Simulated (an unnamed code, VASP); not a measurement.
**Zr2N in VASP and in the unnamed code**

File INCAR:

```
SYSTEM = Zr2N
PREC = Accurate
ENCUT = 600
EDIFF = 1E-6
ISMEAR = 0
SIGMA = 0.1
LREAL = .False.
LASPH = .True.
NELM = 60
ALGO = Normal
ISIF = 3
LWAVE = .False.
LCHARG = .False.
GGA = PS
IBRION = 2
NSW = 100
EDIFFG = -0.005
```

KPOINTS

```
regular mesh
0
Gamma
  8 8 10
  0 0 0
```

POSCAR

```
Zr2N
1.0
    5.4130027300      0.0000000000      0.0000000000
    0.0000000000      5.4130027300      0.0000000000
    0.0000000000      0.0000000000      3.3077891900
Zr N
4 2
Direct
    0.2961254600      0.2961254600      0.0000000000
    0.7038745400      0.7038745400      0.0000000000
    0.7961254600      0.2038745400      0.5000000000
    0.2038745400      0.7961254600      0.5000000000
    0.0000000000      0.0000000000      0.0000000000
    0.5000000000      0.5000000000      0.5000000000
```

Input for the unnamed code:

```yaml
crystal:
  lattice:
    - [5.41300273, 0.0, 0.0]
    - [0.0, 5.41300273, 0.0]
    - [0.0, 0.0, 3.30778919]
  atoms:
    - { symbol: Zr, position: [0.29612546, 0.29612546, 0.0] }
    - { symbol: Zr, position: [0.70387454, 0.70387454, 0.0] }
    - { symbol: Zr, position: [0.79612546, 0.20387454, 0.5] }
    - { symbol: Zr, position: [0.20387454, 0.79612546, 0.5] }
    - { symbol: "N", position: [0.0, 0.0, 0.0] }
    - { symbol: "N", position: [0.5, 0.5, 0.5] }
basis:
  ecutwfc: 420
kpoints:
  mp_grid: { grid: [8, 8, 10] }
hamiltonian:
  xc: pbesol
scf:
  occupations: { method: gaussian, width: 0.1 }
output:
  forces: true
  stress: true
  eigenvalues: true
relax:
  adjacent_minimum: "off"
  f_tol: 0.005
  max_steps: 80
  cell: { stress_tol: 0.05 }
```

Alike in both runs: task relaxation of cell and atoms; functional PBEsol; k mesh 8 × 8 × 10; occupations gaussian, width 0.1 eV; no spin polarisation.

```csv
,VASP,unnamed code
version,VASP 6.6.1,unnamed code
potentials or method,"VASP PAW PBE potentials, release 64 (Zr_sv, N)","scalar-relativistic, plane waves, PAW"
plane-wave cutoff (eV),600,420
valence electrons in the cell,58,58
```

```csv
,VASP,unnamed code,unnamed code less VASP
"gap on the k mesh at the Fermi level, each at its own relaxed structure (eV)",none,none,-
relaxed volume (Å³/atom),15.74,15.73,-0.010
relaxed length of the cell vector where the two differ most in proportion (Å),5.371,5.370,-0.0013
```

VASP's potentials were made for PBE, not for PBEsol. A gap of «none» marks a metal or a gap that the smearing closes.

Run times:

|  | VASP | unnamed code |
| --- | --- | --- |
| wall time | not given | 59 s |
| run on | 1 core | 1 thread |
| processor | Intel Xeon Platinum 8488C (Sapphire Rapids) | Intel Xeon 6975P-C (Granite Rapids) |
| launch command | `mpirun -np 1 vasp_std > vasp.out` | `dft run input.yaml --threads 1 --pin off --max-ram 2560MiB --backend cpu --events-out ev --progress --plain --runs-dir out` |

Each time is that of a single run on a shared host, so it is rough. The unnamed code's time covers its whole relaxation, of 6 steps. The unnamed code was a development build. These times show the scale of the cost.
